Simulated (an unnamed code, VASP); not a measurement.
**One calculation of NaCl, two programs**

```
Na Cl
1.0
     0.00000    2.91481    2.91481
     2.91481    0.00000    2.91481
     2.91481    2.91481    0.00000
Na Cl
1 1
Cartesian
  0.0000 0.0000 0.0000
  2.9148 2.9148 2.9148
```

Change from the starting cell: hydrostatic strain +4.0%.

Alike in both runs: task single point; functional HSE06; k mesh 6 × 6 × 6; no spin polarisation.

|  | VASP | unnamed code |
| --- | --- | --- |
| version | VASP 6.6.1 | unnamed code |
| potentials or method | VASP PAW PBE potentials, release 64 (Na_pv, Cl) | plane waves, PAW |
| plane-wave cutoff (eV) | 520 | 420 |
| occupations | gaussian, width 0.01 eV | fixed |
| valence electrons in the cell | 14 | 16 |

```csv
,VASP,unnamed code,unnamed code less VASP
gap on the k mesh at the Fermi level (eV),6.09,6.09,+0.007
pressure (GPa),-1.9,-1.9,0.00
```

VASP's potentials hold 14 valence electrons a cell and the unnamed code's 16, so a difference there can come from the potentials and not from the codes. The unnamed code's warnings: stress exchange threshold loose, stress scf threshold loose.

Run times:

|  | VASP | unnamed code |
| --- | --- | --- |
| wall time | not given | 24 s |
| run on | 1 core | 2 threads |
| processor | Intel Xeon 8259CL | AMD EPYC 7R13 (Zen 3) |
| GPUs | none | 1 NVIDIA H100 GPU |
| launch command | `mpirun -np 1 vasp_std > vasp.out` | not recorded |

Each time is that of a single run on a shared host, so it is rough. A run may also have computed things that aren't shown. The unnamed code was a development build.
